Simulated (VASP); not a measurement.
Here is a VASP 6.6.1 calculation.

Contents of INCAR:

```
PREC = Accurate
ENCUT = 520
EDIFF = 1E-6
ISMEAR = 0
SIGMA = 0.1
LREAL = F
LASPH = T
NELM = 100
ALGO = Fast
ISIF = 2
LWAVE = F
LCHARG = F
GGA = PS
ISYM = 0
NBANDS = 17
```

KPOINTS

```
Automatic mesh
0
Gamma
  8 5 10
```

POSCAR

```
Sr
1.0
    4.1945373091      0.0000000000      0.0000000000
    0.0000000000      6.8785252691      0.0000000000
    2.0972686546      0.0000000000      3.6325758668
Sr
2
Direct
    0.3333333333      0.7500000000      0.3333333333
    0.6666666667      0.2500000000      0.6666666667
```

Potentials or basis: VASP PAW PBE potentials, release 64 (Sr_sv).

Run with:

```console
$ cat potpaw_PBE.64/Sr_sv/POTCAR > POTCAR
$ mpirun -np 1 vasp_std > vasp.out
```

(1) Estimate the band gap on the k mesh.

(2) Estimate the pressure.

Results:

(1) zero (bands 10 and 11 overlap by 0.16 eV).

(2) 0.0 GPa.

Caveat: the PAW data sets were made with another functional, which shifts forces and pressure a little.

The PBEsol single point behind this (2 atoms in its input) took 2.8 min on one MPI rank of AMD EPYC 9R45 (Zen 5). The host was shared with other jobs, which can slow a run.
